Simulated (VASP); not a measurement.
# Ba (Pm-3m) in VASP: notebook

Runs on Ba. Level: PBE. Tasks: single point, relaxation of cell and atoms.

Everything below comes from runs of VASP 6.6.1. Logs are shortened: lines on timing, memory, paths and dates and some standing lists are left out, and cuts for length are marked.

## Step 1: The cell of the first run

The structure is cubic, space group Pm-3m (No. 221). The conventional cell has a = 4.015 Å, b = 4.015 Å, c = 4.015 Å, α = 90.00°, β = 90.00°, γ = 90.00°. Within 5.3 Å of Ba (site symmetry m-3m) lie 6 Ba at 4.01 Å.

This isn't the form of Ba at room conditions, which is bcc.

## Step 2: Single point, PBE (64.72 Å³/atom)

Input file INCAR:

```
SYSTEM = Ba
PREC = Accurate
ENCUT = 520
EDIFF = 1E-6
ISMEAR = -1
SIGMA = 0.05
LREAL = .False.
LASPH = .True.
NELM = 100
ALGO = Normal
ISIF = 2
LWAVE = .False.
LCHARG = .False.
GGA = PE
NBANDS = 11
```

Input file KPOINTS:

```
regular mesh
0
Gamma
  13 13 13
  0 0 0
```

Input file POSCAR:

```
Ba
1.0
    4.0149363295      0.0000000000      0.0000000000
    0.0000000000      4.0149363295      0.0000000000
    0.0000000000      0.0000000000      4.0149363295
Ba
1
Direct
    0.0000000000      0.0000000000      0.0000000000
```

Potentials or basis: VASP PAW PBE potentials, release 64 (Ba_sv).

Launch:

```
$ cat potpaw_PBE.64/Ba_sv/POTCAR > POTCAR
$ mpirun -np 1 vasp_std > vasp.out
```

OUTCAR:

```text
SYSTEM = Ba
   PREC = Accurate
   ENCUT = 520
   EDIFF = 1E-6
   ISMEAR = -1
   LREAL = .False.
   LASPH = .True.
   NELM = 100
   ISIF = 2
   GGA = PE

 ion  position               nearest neighbor table
   1  0.000  0.000  0.000-

  LATTYP: Found a simple cubic cell.
 ALAT       =     4.0149363295

  Lattice vectors:

 A1 = (   4.0149363295,   0.0000000000,   0.0000000000)
 A2 = (   0.0000000000,   4.0149363295,   0.0000000000)
 A3 = (   0.0000000000,   0.0000000000,   4.0149363295)

Analysis of symmetry for initial positions (statically):
=====================================================================
 Subroutine PRICEL returns:
 Original cell was already a primitive cell.

 Routine SETGRP: Setting up the symmetry group for a
 simple cubic supercell.

 Subroutine GETGRP returns: Found 48 space group operations
 (whereof 48 operations were pure point group operations)
 out of a pool of 48 trial point group operations.

The static configuration has the point symmetry O_h .

Analysis of symmetry for dynamics (positions and initial velocities):
=====================================================================
 Subroutine PRICEL returns:
 Original cell was already a primitive cell.

 Routine SETGRP: Setting up the symmetry group for a
 simple cubic supercell.

 Subroutine GETGRP returns: Found 48 space group operations
 (whereof 48 operations were pure point group operations)
 out of a pool of 48 trial point group operations.

The dynamic configuration has the point symmetry O_h .

 Subroutine INISYM returns: Found 48 space group operations
 (whereof 48 operations are pure point group operations),
 and found     1 'primitive' translations

----------------------------------------------------------------------------------------

                                     Primitive cell

  volume of cell :      64.7196

  direct lattice vectors                    reciprocal lattice vectors
     4.014936330  0.000000000  0.000000000     0.249069952  0.000000000  0.000000000
     0.000000000  4.014936330  0.000000000     0.000000000  0.249069952  0.000000000
     0.000000000  0.000000000  4.014936330     0.000000000  0.000000000  0.249069952

  length of vectors
     4.014936330  4.014936330  4.014936330     0.249069952  0.249069952  0.249069952

  position of ions in fractional coordinates (direct lattice)
     0.000000000  0.000000000  0.000000000

  ion indices of the primitive-cell ions
   primitive index   ion index
[... 74 lines left out ...]
   LREAL  =      F    real-space projection
   EDIFFG = 0.1E-04   stopping-criterion for IOM
   NSW    =      0    number of steps for IOM
   IBRION =     -1    ionic relax: 0-MD 1-quasi-New 2-CG
   NFREE  =      0    steps in history (QN), initial steepest desc. (CG)
   ISIF   =      2    stress and relaxation
   ISYM   =      2    0-nonsym 1-usesym 2-fastsym
   POTIM  = 0.5000    time-step for ionic-motion
   TEBEG  =    0.0;   TEEND  =   0.0 temperature during run
   PSTRESS=    0.0 pullay stress
   NELECT =      10.0000    total number of electrons
   NUPDOWN=      -1.0000    fix difference up-down
   EMIN   =  10.00;   EMAX   =-10.00  energy-range for DOS
   EFERMI =   0.00;   METHOD = LEGACY
   ISMEAR =    -1;   SIGMA  =   0.05  broadening in eV -4-tet -1-fermi 0-gaus
   EFERMI_NEDOS =   21; number of points for ismear=-14 and -15
   IALGO  =     38    algorithm
   IMIX   =      4    mixing-type and parameters
     AMIX     =   0.40;   BMIX     =  1.00
     AMIX_MAG =   1.60;   BMIX_MAG =  1.00
  volume/ion in A,a.u.               =      64.72       436.75
  Fermi-wavevector in a.u.,A,eV,Ry     =   0.878475  1.660077 10.499870  0.771719
  Thomas-Fermi vector in A             =   1.998567
   LORBIT       =      0    0 simple, 1 ext, 2 COOP (PROOUT), +10 PAW based schemes
   GGA     = PE    functional components
   LHFCALC =     F    Hartree Fock is set to
   AEXX    =    0.0000 exact exchange contribution
   IVDW    =     0    specifies the selected vdW correction
   LEPSILON=     F    determine dielectric tensor
   LRPA    =     F    only Hartree local field effects (RPA)
 non-spin polarized calculation
  energy-cutoff  :      520.00
  volume of cell :       64.72
 maximum number of plane-waves:      1775
 NGX is ok and might be reduce to    30
   NGX = 15   NGY = 15   NGZ = 15

 number of electron      10.0000000 magnetization

 number of electron       9.9999999 magnetization

 Free energy of the ion-electron system (eV)
  ---------------------------------------------------
  ext. energy  EPLUGINS =         0.00000000
  ---------------------------------------------------
  free energy    TOTEN  =        -1.60020236 eV

  energy without entropy =       -1.59525600  energy(sigma->0) =       -1.59772918

 E-fermi :   1.4887     XC(G=0):  -7.3069

 val. band max:        1.4673758609   @ k =   0.4615   0.4615   0.4615
 cond. band min:       1.5306061813   @ k =   0.4615   0.4615   0.4615
 fundamental gap:      0.0632303204
 Fermi energy:         1.4886567906

 k-point     1 :       0.0000    0.0000    0.0000
  band No.  band energies     occupation
      1     -27.7334      2.00000
      2     -12.6089      2.00000
      3     -12.6089      2.00000
      4     -12.6089      2.00000
      5      -1.0778      2.00000
      6       1.5590      0.39336
      7       1.5590      0.39336
      8       6.1150      0.00000
      9       6.1150      0.00000
     10       6.1150      0.00000
     11       8.8070      0.00000
[... 309 lines left out ...]
 k-point    24 :       0.3846    0.3077    0.0000
  band No.  band energies     occupation
      1     -27.6589      2.00000
      2     -13.0951      2.00000
      3     -12.9669      2.00000
      4     -12.5224      2.00000
      5       0.9503      1.99996
      6       1.7605      0.00867
      7       3.5575      0.00000
      8       4.1095      0.00000
      9       4.4718      0.00000
     10       4.8913      0.00000
     11       7.5250      0.00000

 [... further k-points ...]
[... 5 lines left out ...]
  --------------------------------------------------------------------------------------
  -------------------------------------------------------------------------------------
  Total       -0.0973712     -0.0973712     -0.0973712      0.0000000      0.0000000      0.0000000
  in kB       -2.4104877     -2.4104877     -2.4104877      0.0000000      0.0000000      0.0000000
  external PRESSURE =      -2.4104877 kB  Pullay stress =       0.0000000 kB

 VOLUME and BASIS-vectors are now :
 -----------------------------------------------------------------------------
  energy-cutoff  :      520.00
  volume of cell :       64.72
      direct lattice vectors                 reciprocal lattice vectors
     4.014936330  0.000000000  0.000000000     0.249069952  0.000000000  0.000000000
     0.000000000  4.014936330  0.000000000     0.000000000  0.249069952  0.000000000
     0.000000000  0.000000000  4.014936330     0.000000000  0.000000000  0.249069952

 POSITION                                       TOTAL-FORCE (eV/Angst)
 -----------------------------------------------------------------------------------
      0.00000      0.00000      0.00000         0.000000      0.000000      0.000000
 -----------------------------------------------------------------------------------
    total drift:                                0.000000      0.000000     -0.000000

  FREE ENERGIE OF THE ION-ELECTRON SYSTEM (eV)
  ---------------------------------------------------
  free  energy   TOTEN  =        -1.6002023603 eV

  energy  without entropy=       -1.5952560043  energy(sigma->0) =       -1.59772918
```

It took 35 s on 1 thread of Intel Xeon Platinum 8259CL at 2.50GHz (Skylake/Cascade Lake), shared host; peak memory 0.2 GiB.

Results:

```
Free energy : -1.6002 eV
Pressure    : -0.2 GPa
```

Levels at points of the mesh, in eV from the Fermi level:
| k point | band 2 | band 3 | band 4 | band 5 | band 6 | band 7 | band 8 | band 9 |
| --- | --- | --- | --- | --- | --- | --- | --- | --- |
| (0.00, 0.00, 0.00) | -14.10 | -14.10 | -14.10 | -2.57 | 0.07 | 0.07 | 4.63 | 4.63 |

Caveat: spin-orbit coupling is left out, which moves the levels of the heavy elements.

## Step 3: Relaxation of cell and atoms, PBE

This run uses another cell than the first one, of 33.37 Å³/atom.

Input file INCAR:

```
SYSTEM = Ba
PREC     = Accurate       ! precision mode
ENCUT    = 600            ! plane-wave cutoff, eV
EDIFF    = 1E-7           ! SCF threshold, eV
ISMEAR   = -1             ! smearing method
SIGMA    = 0.05           ! smearing width, eV
LREAL    = .FALSE.        ! projectors in reciprocal space
LASPH    = .TRUE.         ! aspherical terms in the spheres
NELM     = 60             ! most SCF steps
ALGO     = Normal         ! electronic algorithm
ISIF     = 3              ! what is computed and relaxed
LWAVE    = .FALSE.        ! write WAVECAR
LCHARG   = .FALSE.        ! write CHGCAR
GGA      = PE             ! functional
IBRION   = 2              ! ionic algorithm
NSW      = 100            ! ionic steps
EDIFFG   = -0.005         ! ionic threshold
```

Input file KPOINTS:

```
Automatic mesh
0
G
  13 13 13
  0 0 0
```

Input file POSCAR:

```
Ba
1.0
    3.2195088072      0.0000000000      0.0000000000
    0.0000000000      3.2195088072      0.0000000000
    0.0000000000      0.0000000000      3.2195088072
Ba
1
Direct
    0.0000000000      0.0000000000      0.0000000000
```

Potentials or basis: VASP PAW PBE potentials, release 64 (Ba_sv).

Launch:

```
$ cat potpaw_PBE.64/Ba_sv/POTCAR > POTCAR
$ mpirun -np 1 vasp_std > vasp.out
```

Run time: 4.3 min. Hardware: 1 thread of Intel Xeon Platinum 8259CL at 2.50GHz (Skylake/Cascade Lake), shared host; peak memory 0.18 GiB.

It converged, with:

- Free energy: -1.6007 eV
- Relaxed volume: 62.51 Å³/atom
- Relaxed cell: a = 3.969 Å, b = 3.969 Å, c = 3.969 Å, α = 90.00°, β = 90.00°, γ = 90.00°
- Space group after relaxing (to 0.1 Å): Pm-3m (No. 221)
- Energy gained by relaxing: 778.2 meV/atom
- Ionic steps: 22
- Pressure after relaxing: 0.0 GPa

Step by step:
```csv
step,energy change (eV),largest force (eV/Å),pressure (GPa),volume (Å³)
1,0.0000,0.0000,13.56,33.37
2,-0.6781,0.0000,2.80,48.96
3,-0.7651,0.0000,0.83,57.01
4,-0.7294,0.0000,-1.01,75.67
5,-0.7777,0.0000,-0.14,63.71
6,-0.7782,0.0000,-0.01,62.59
7,-0.7781,0.0000,0.07,61.88
8,-0.7781,0.0000,0.08,61.89
9,-0.7781,0.0000,0.07,61.89
10,-0.7781,0.0000,0.07,61.89
11,-0.7781,0.0000,0.07,61.89
12,-0.7781,0.0000,0.07,61.90
13,-0.7781,0.0000,0.07,61.90
14,-0.7781,0.0000,0.07,61.90
15,-0.7781,0.0000,0.08,61.90
16,-0.7781,0.0000,0.07,61.90
17,-0.7781,0.0000,0.07,61.91
18,-0.7781,0.0000,0.07,61.93
19,-0.7781,0.0000,0.06,61.97
20,-0.7782,0.0000,0.05,62.05
21,-0.7782,0.0000,0.03,62.20
22,-0.7782,0.0000,-0.01,62.51
```

Final structure:
```
Ba
1.0
     3.96870    0.00000    0.00000
     0.00000    3.96870    0.00000
     0.00000    0.00000    3.96870
Ba
1
Direct
  0.00000 0.00000 0.00000
```

Levels at points of the mesh, in eV from the Fermi level:
```
           k point  band 3  band 4  band 5  band 6  band 7  band 8
(0.00, 0.00, 0.00)  -14.02  -14.02   -2.57    0.06    0.06    4.79
```

Caveat: the volume moved by over 15 % at a fixed basis, so the end points are rough; spin-orbit coupling is left out, which moves the levels of the heavy elements.
